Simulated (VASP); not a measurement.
Wanted: the native input for a VASP 6.6.1 run.

```
Task                               : single point
Functional                         : HSE06
Potentials or basis                : VASP PAW PBE potentials, release 64 (Cs_sv, H)
Cutoff                             : 520 eV
k mesh                             : 4 × 4 × 4
Occupations                        : gaussian, width 0.01 eV
Spin                               : no spin polarisation
Dipole correction                  : no
Grid for exact exchange (PRECFOCK) : Normal
Further INCAR settings             : ALGO = Normal; EDIFF = 1e-07; NBANDS = 18
Share of exact exchange            : 0.25
Screening parameter                : 0.2079 1/Å
```

CsH:

```
Cs H
1.0
     5.33942    0.00000    0.00000
    -2.66971    4.62407    0.00000
     0.00000    0.00000    6.35160
Cs H
2 2
Direct
  0.33333 0.66667 0.93750
  0.66667 0.33333 0.43750
  0.33333 0.66667 0.43750
  0.66667 0.33333 0.93750
```

These files were run (other wordings do the same):

POSCAR

```
CsH
1.0
    5.3394202767     -0.0000000001      0.0000000000
   -2.6697101383      4.6240736011      0.0000000000
    0.0000000000      0.0000000000      6.3516047824
Cs H
2 2
Direct
    0.3333333333      0.6666666667     -0.0624994659
    0.6666666667      0.3333333333      0.4375005341
    0.3333333333      0.6666666667      0.4374994659
    0.6666666667      0.3333333333      0.9374994659
```

INCAR.step1

```
SYSTEM = CsH
PREC = Accurate
ENCUT = 520
EDIFF = 1E-5
ISMEAR = 0
SIGMA = 0.01
LREAL = .False.
LASPH = .True.
NELM = 100
ALGO = Normal
ISIF = 2
LWAVE = .True.
LCHARG = .False.
NBANDS = 18
GGA = PE
```

INCAR.step2

```
SYSTEM = CsH
PREC = Accurate
ENCUT = 520
EDIFF = 1E-7
ISMEAR = 0
SIGMA = 0.01
LREAL = .False.
LASPH = .True.
NELM = 100
ALGO = Normal
ISIF = 2
LWAVE = .False.
LCHARG = .False.
GGA = PE
LHFCALC = .True.
HFSCREEN = 0.2079
PRECFOCK = Normal
NBANDS = 18
ISTART = 1
```

KPOINTS

```
regular mesh
0
Gamma
  4 4 4
  0 0 0
```

Potentials or basis: VASP PAW PBE potentials, release 64 (Cs_sv, H).

Launch:

```console
$ cat potpaw_PBE.64/Cs_sv/POTCAR potpaw_PBE.64/H/POTCAR > POTCAR
$ cp INCAR.step1 INCAR
$ mpirun -np 1 vasp_std > vasp.out
$ cp INCAR.step2 INCAR
$ mpirun -np 1 vasp_std > vasp.out
```

It gave:

- Pressure: 0.0 GPa
- Band gap on the k mesh: 3.95 eV (least direct gap 3.99 eV)

Caveat: the structure was generated, so it needn't be the stable form of CsH; the PAW data sets were made with another functional, which shifts forces and pressure a little; spin-orbit coupling is left out, which moves the levels of the heavy elements.

Wall time 45 min on 1 thread of Intel Xeon 8259CL, on a shared host, peak memory 0.4 GiB.
